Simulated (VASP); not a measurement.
**WS2: single point with PBEsol**

The system is WS2, a slab with vacuum.

```xyz
6
Lattice="3.1459 0.0000 0.0000 -1.5730 2.7244 0.0000 0.0000 0.0000 23.5674" Properties=species:S:1:pos:R:3 pbc="T T T"
W     1.5730    0.9081    8.6121
W     0.0000    1.8163   14.9553
S     1.5730    0.9081   16.5219
S     0.0000    1.8163   10.1800
S     1.5730    0.9081   13.3874
S     0.0000    1.8163    7.0455
```

```
Program             : VASP 6.6.1
Task                : single point
Functional          : PBEsol
Potentials or basis : VASP PAW PBE potentials, release 64 (W_sv, S)
Cutoff              : 520 eV
k mesh              : 10 × 10 × 2
Occupations         : fermi-dirac, width 0.05 eV
Spin                : no spin polarisation
```

```
Largest force          : 0.021 eV/Å
Band gap on the k mesh : 1.63 eV (least direct gap 2.25 eV)
```

Forces on the atoms (eV/Å):
```
W    0.000  0.000 -0.001
W    0.000  0.000  0.001
S    0.000  0.000  0.021
S    0.000  0.000  0.020
S    0.000  0.000 -0.020
S    0.000  0.000 -0.021
```

Levels at points of the mesh, in eV from the valence-band top:
| k point | band 23 | band 24 | band 25 | band 26 | band 27 | band 28 | band 29 | band 30 |
| --- | --- | --- | --- | --- | --- | --- | --- | --- |
| (0.00, 0.00, 0.00) | -1.84 | -1.84 | -0.61 | 0.00 | 2.70 | 2.70 | 2.71 | 2.71 |
| (0.50, 0.00, 0.00) | -1.51 | -1.44 | -1.29 | -1.23 | 2.72 | 2.73 | 3.07 | 3.21 |
| (0.00, 0.00, 0.50) | -1.84 | -1.84 | -0.61 | 0.00 | 2.70 | 2.70 | 2.71 | 2.71 |
| (0.50, 0.00, 0.50) | -1.51 | -1.44 | -1.29 | -1.23 | 2.72 | 2.73 | 3.07 | 3.21 |

It took 4.6 min on 1 thread of Intel(R) Xeon(R) Platinum 8559C (Emerald Rapids) (shared host), peak memory 0.39 GiB.

Caveat: there is no dipole correction, which matters where the two faces differ; the PAW data sets were made with another functional, which shifts forces and pressure a little; spin-orbit coupling is left out, which moves the levels of the heavy elements.
